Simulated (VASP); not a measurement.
Crystal: Co5Ru.

```
CELL_PARAMETERS angstrom
4.34725 0.00000 0.00000
-2.17362 3.76483 0.00000
0.00000 0.00000 4.01327
ATOMIC_POSITIONS crystal
Co 0.66667 0.33333 0.00000
Co 0.33333 0.66667 0.00000
Co 0.00000 0.33333 0.50000
Co 0.66667 0.66667 0.50000
Co 0.33333 0.00000 0.50000
Ru 0.00000 0.00000 0.00000
```

```yaml
Program: VASP 6.6.1
Task: relaxation of cell and atoms
Functional: PBE
Potentials_or_basis: VASP PAW PBE potentials, release 64 (Co, Ru_pv)
Cutoff: 600 eV
k_mesh: 6 × 6 × 4
Occupations: gaussian, width 0.1 eV
Spin: collinear spin, ferromagnetic start
Starting_moments: "[3.0, 3.0, 3.0, 3.0, 3.0, 0.0] μB"
```

At the start: pressure 6.8 GPa; volume 10.95 Å³/atom.

Task: How do energy, volume and symmetry change on relaxing?

Result: Over 5 steps the energy falls by 11.5 meV/atom and the volume is 11.29 Å³/atom (+3.1 %); space group P-62m (No. 189, to 0.1 Å) before and after; moment 7.27 μB per cell.

Step by step:
| step | energy change (eV) | largest force (eV/Å) | pressure (GPa) | volume (Å³) |
| --- | --- | --- | --- | --- |
| 1 | 0.0000 | 0.5081 | 6.82 | 65.68 |
| 2 | -0.0195 | 0.1459 | -5.98 | 70.21 |
| 3 | -0.0577 | 0.2844 | -0.87 | 68.07 |
| 4 | -0.0675 | 0.1177 | -0.20 | 67.86 |
| 5 | -0.0688 | 0.0296 | 0.19 | 67.74 |

Final structure:
```
CELL_PARAMETERS angstrom
4.37885 0.00000 0.00000
-2.18942 3.79219 0.00000
0.00000 0.00000 4.07947
ATOMIC_POSITIONS crystal
Co 0.66667 0.33333 0.00000
Co 0.33333 0.66667 0.00000
Co 0.00000 0.34133 0.50000
Co 0.65867 0.65867 0.50000
Co 0.34133 0.00000 0.50000
Ru 0.00000 0.00000 0.00000
```

Caveat: the k points lie up to 0.39 Å⁻¹ apart in the final cell.

The PBE cell relaxation behind this (6 atoms in its input) took 12 min of wall time on one MPI rank of AMD EPYC 7R13 (Zen 3). Command: `mpirun -np 1 vasp_std > vasp.out`. The host was shared with other jobs.
